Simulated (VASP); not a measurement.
A run of VASP 6.6.1 is set up as follows.

INCAR

```
SYSTEM = CoO
PREC = Accurate ; ENCUT = 520
EDIFF = 1E-7 ; ISMEAR = 0
SIGMA = 0.1 ; LREAL = .FALSE.
LASPH = .TRUE. ; NELM = 150
ALGO = Normal ; ISIF = 2
LWAVE = .FALSE. ; LCHARG = .FALSE.
ISPIN = 2 ; MAGMOM = 2.73 0.35
LORBIT = 11 ; LMAXMIX = 4
GGA = PE ; NBANDS = 18
```

The input KPOINTS:

```
regular mesh
0
G
  20 20 20
  0 0 0
```

File POSCAR:

```
CoO
1.0
   -1.5080001529      1.5080001529      2.1072499549
    1.5080001529     -1.5080001529      2.1072499549
    1.5080001529      1.5080001529     -2.1072499549
Co O
1 1
Direct
    0.0000000000      0.0000000000      0.0000000000
    0.5000000000      0.5000000000      0.0000000000
```

Potentials or basis: VASP PAW PBE potentials, release 64 (Co, O).

Run with:

```sh
$ cat potpaw_PBE.64/Co/POTCAR potpaw_PBE.64/O/POTCAR > POTCAR
$ mpirun -np 1 vasp_std > vasp.out
```

Task: What does it give for the net moment?

Result: 2.89 μB per cell.

Task: Estimate the pressure.

Result: -0.7 GPa.

Caveat: a cell with one magnetic atom can't hold antiferromagnetic order, which such compounds often take.

The PBE single point behind this (2 atoms in its input) needed 30 min of wall time on one MPI rank of Intel Xeon 8259CL. The host was shared with other jobs, which can slow a run.
